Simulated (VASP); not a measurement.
Input of a VASP 6.6.1 run:

INCAR

```
SYSTEM = Li2O
PREC     = Accurate       ! precision mode
ENCUT    = 750            ! plane-wave cutoff, eV
EDIFF    = 1E-6           ! SCF threshold, eV
ISMEAR   = 0              ! smearing method
SIGMA    = 0.15           ! smearing width, eV
LREAL    = .False.        ! projectors in reciprocal space
LASPH    = .True.         ! aspherical terms in the spheres
NELM     = 120            ! most SCF steps
ALGO     = Normal         ! electronic algorithm
ISIF     = 2              ! what is computed and relaxed
LWAVE    = .False.        ! write WAVECAR
LCHARG   = .False.        ! write CHGCAR
GGA      = PE             ! functional
NBANDS   = 13             ! bands
GGA_COMPAT= .False.
```

KPOINTS

```
regular mesh
0
Gamma
  5 5 5
  0 0 0
```

File POSCAR:

```
Li2O
1.0
   -1.8194191587      1.8194191587      2.5165794006
    1.8194191587     -1.8194191587      2.5165794006
    1.8194191587      1.8194191587     -2.5165794006
Li O
2 1
Direct
    0.5000000000      0.0000000000      0.5000000000
    0.0000000000      0.5000000000      0.5000000000
    0.0000000000      0.0000000000      0.0000000000
```

Potentials or basis: VASP PAW PBE potentials, release 64 (Li_sv, O).

Run with:

```bash
$ cat potpaw_PBE.64/Li_sv/POTCAR potpaw_PBE.64/O/POTCAR > POTCAR
$ mpirun -np 1 vasp_std > vasp.out
```

What does it give for the band gap on the k mesh?

2.60 eV, direct.

What does it give for the pressure?

0.1 GPa.

Stress tensor (GPa, compression positive):
```
0.20 0.00 0.00
0.00 0.20 0.00
0.00 0.00 0.04
```

Caveat: the k points lie up to 0.49 Å⁻¹ apart.

The PBE single point behind this (3 atoms in its input) took 17 s (wall time) on one MPI rank of Intel Xeon 8259CL. The host was shared with other jobs, which can slow a run.
